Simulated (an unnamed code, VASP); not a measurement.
## Ta2N: VASP beside the unnamed code

```
Ta N
1.0
     5.22886    0.00000    0.00000
    -2.61443    4.52833    0.00000
     0.00000    0.00000    4.88353
Ta N
6 3
Direct
  0.66693 0.66693 0.75260
  0.00000 0.33307 0.75260
  0.33307 0.00000 0.75260
  0.33307 0.33307 0.24740
  0.00000 0.66693 0.24740
  0.66693 0.00000 0.24740
  0.66667 0.33333 0.50000
  0.33333 0.66667 0.50000
  0.00000 0.00000 0.00000
```

Alike in both runs: task single point; functional LDA; k mesh 9 × 9 × 8; occupations gaussian, width 0.15 eV; no spin polarisation.

|  | VASP | unnamed code |
| --- | --- | --- |
| version | VASP 6.6.1 | unnamed code |
| potentials or method | VASP PAW LDA potentials, release 64 (Ta_pv, N), cutoff 520 eV | scalar-relativistic, plane waves, PAW |
| valence electrons in the cell | 81 | 93 |

```csv
,VASP,unnamed code,unnamed code less VASP
gap on the k mesh at the Fermi level (eV),none,none,-
pressure (GPa),1.6,0.0,-1.59
"traceless stress, the component that is largest in VASP (GPa)",0.07,0.05,-0.018
rms of the force components (eV/Å),0.010,0.003,-0.0073
```

LDA's correlation is that of Perdew and Zunger in VASP and of Perdew and Wang (1992) in the unnamed code. Atom by atom the forces differ by 0.007 eV/Å (rms over components). A gap of «none» marks a metal or a gap that the smearing closes. VASP's potentials hold 81 valence electrons a cell and the unnamed code's 93, so a difference there can come from the potentials and not from the codes.

Spin-orbit coupling is off throughout.

Cost of the runs:

|  | VASP | unnamed code |
| --- | --- | --- |
| wall time | not given | 12 s |
| run on | 1 core | 4 threads |
| processor | AMD EPYC 9R14 (Zen 4) | AMD EPYC 7R43 (Zen 3) |
| launch command | `mpirun -np 1 vasp_std > vasp.out` | `dft run input.yaml --threads 4 --pin off --max-ram 8192MiB --backend cpu --events-out ev --progress --plain --runs-dir out` |

Each run was timed once on a host shared with other jobs, which can slow it. A time includes anything else that the run computed. The unnamed code was a development build.
